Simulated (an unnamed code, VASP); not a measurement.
**One calculation of CaBC, two programs**

The input INCAR:

```
SYSTEM = CaBC
ALGO = Normal
EDIFF = 1E-6
ENCUT = 520
GGA = PE
ISIF = 2
ISMEAR = 0
LASPH = .TRUE.
LCHARG = .FALSE.
LREAL = .FALSE.
LWAVE = .FALSE.
NBANDS = 26
NELM = 80
PREC = Accurate
SIGMA = 0.15
```

File KPOINTS:

```
k-points
0
G
  18 18 6
  0 0 0
```

POSCAR

```
CaBC
1.0
    2.9915958876      0.0000000000      0.0000000000
   -1.4957979438      2.5651465708      0.0000000000
    0.0000000000      0.0000000000      8.1933817783
Ca B C
2 2 2
Direct
    0.0000000000      0.0000000000      0.0000000000
    0.0000000000      0.0000000000      0.5000000000
    0.6666666667      0.3333333333      0.2500000000
    0.3333333333      0.6666666667      0.7500000000
    0.6666666667      0.3333333333      0.7500000000
    0.3333333333      0.6666666667      0.2500000000
```

Input for the unnamed code:

```yaml
crystal:
  lattice:
    - [2.9915958876, 0.0, 0.0]
    - [-1.4957979438, 2.5651465708, 0.0]
    - [0.0, 0.0, 8.1933817783]
  atoms:
    - { symbol: Ca, position: [0.0, 0.0, 0.0] }
    - { symbol: Ca, position: [0.0, 0.0, 0.5] }
    - { symbol: B, position: [0.6666666667, 0.3333333333, 0.25] }
    - { symbol: B, position: [0.3333333333, 0.6666666667, 0.75] }
    - { symbol: C, position: [0.6666666667, 0.3333333333, 0.75] }
    - { symbol: C, position: [0.3333333333, 0.6666666667, 0.25] }
basis:
  ecutwfc: 420
kpoints:
  mp_grid: { grid: [18, 18, 6] }
hamiltonian:
  xc: pbe
scf:
  occupations: { method: gaussian, width: 0.15 }
output:
  forces: true
  stress: true
  eigenvalues: true
```

Change from the starting cell: strain +0.0100 x Voigt [1, 0, 0, 0, 0, 0], atoms carried along.

Alike in both runs: task single point; functional PBE; k mesh 18 × 18 × 6; occupations gaussian, width 0.15 eV; no spin polarisation.

```csv
,VASP,unnamed code
version,VASP 6.6.1,unnamed code
potentials or method,"VASP PAW PBE potentials, release 64 (Ca_sv, B, C)","scalar-relativistic, plane waves, PAW"
plane-wave cutoff (eV),520,420
valence electrons in the cell,34,34
```

The unnamed code gave:

- gap on the k mesh at the Fermi level (eV): none
- pressure (GPa): -1.6
- traceless stress, the component that is largest in VASP (GPa): -2.50
- rms of the force components (eV/Å): 0.018

Task: Estimate VASP's values.

Result: gap on the k mesh at the Fermi level (eV): none; pressure (GPa): -1.1; traceless stress, the component that is largest in VASP (GPa): -2.62; rms of the force components (eV/Å): 0.018.

Atom by atom the forces differ by 0.000 eV/Å (rms over components). A gap of «none» marks a metal or a gap that the smearing closes. The functional is the same, so the differences come from potentials, cutoffs and numerics.

Time and hardware:

|  | unnamed code | VASP |
| --- | --- | --- |
| wall time | 52 s | not given |
| run on | 1 thread | 1 core |
| processor | Arm Neoverse N1 | Intel Xeon 6975P-C (Granite Rapids) |
| launch command | `dft run input.yaml --threads 1 --pin off --max-ram 2560MiB --backend cpu --events-out ev --progress --plain --runs-dir out` | `mpirun -np 1 vasp_std > vasp.out` |

Each time is that of a single run on a shared host, so it is rough. A time includes anything else that the run computed. The unnamed code was a development build.
